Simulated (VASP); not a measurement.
Pa, 4 atoms in the cell. The typed cell holds 4 atoms: a = 6.426 Å, b = 6.426 Å, c = 3.213 Å, α = 104.71°, β = 104.71°, γ = 119.49°. 

- Program: VASP 6.6.1
- Task: single point
- Functional: PBE
- Potentials or basis: VASP PAW PBE potentials, release 64 (Pa)
- Cutoff: 520 eV
- k mesh: 4 × 4 × 7
- Occupations: fermi-dirac, width 0.08 eV
- Spin: no spin polarisation
- Dipole correction: no
- Further INCAR settings: ALGO = Normal; EDIFF = 1e-06; NBANDS = 34

Potentials or basis: VASP PAW PBE potentials, release 64 (Pa).

Command:

```bash
$ cat potpaw_PBE.64/Pa/POTCAR > POTCAR
$ mpirun -np 1 vasp_std > vasp.out
```

Hardware: 1 thread of AMD EPYC 9R45 96-Core Processor (Zen 5), with other jobs on the host.

Estimate the wall time of this run.

Run time: 3.3 min on 1 thread of AMD EPYC 9R45 96-Core Processor (Zen 5) (shared host), peak memory 0.3 GiB. Counts: scf iterations 19, k points 58.
